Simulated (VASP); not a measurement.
TaN: single point with LDA

Crystal: TaN.

```
CELL_PARAMETERS angstrom
0.00000 2.17476 2.17476
2.17476 0.00000 2.17476
2.17476 2.17476 0.00000
ATOMIC_POSITIONS crystal
Ta 0.00000 0.00000 0.00000
N 0.50000 0.50000 0.50000
```

```yaml
Program: VASP 6.6.1
Task: single point
Functional: LDA
Potentials_or_basis: VASP PAW LDA potentials, release 64 (Ta_sv_GW, N)
Cutoff: 700 eV
k_mesh: 8 × 8 × 8
Occupations: gaussian, width 0.1 eV
Spin: no spin polarisation
```

```json
{
  "Pressure": "1.0 GPa",
  "Band gap on the k mesh": "zero (bands 9 and 10 overlap by 4.21 eV)"
}
```

Levels at points of the mesh, in eV from the Fermi level:
| k point | band 7 | band 8 | band 9 | band 10 | band 11 | band 12 |
| --- | --- | --- | --- | --- | --- | --- |
| (0.00, 0.00, 0.00) | -3.90 | -3.90 | -2.27 | -2.27 | -2.27 | -0.03 |
| (0.50, 0.00, 0.00) | -7.85 | -7.85 | 1.94 | 1.94 | 2.05 | 3.98 |
| (0.50, 0.50, 0.00) | -5.74 | -4.68 | -4.68 | 2.13 | 3.69 | 3.69 |

It took 9.6 s on 1 thread of Intel(R) Xeon(R) 6975P-C (Granite Rapids), on a shared host, peak memory 0.15 GiB.

Caveat: spin-orbit coupling is left out, which moves the levels of the heavy elements.
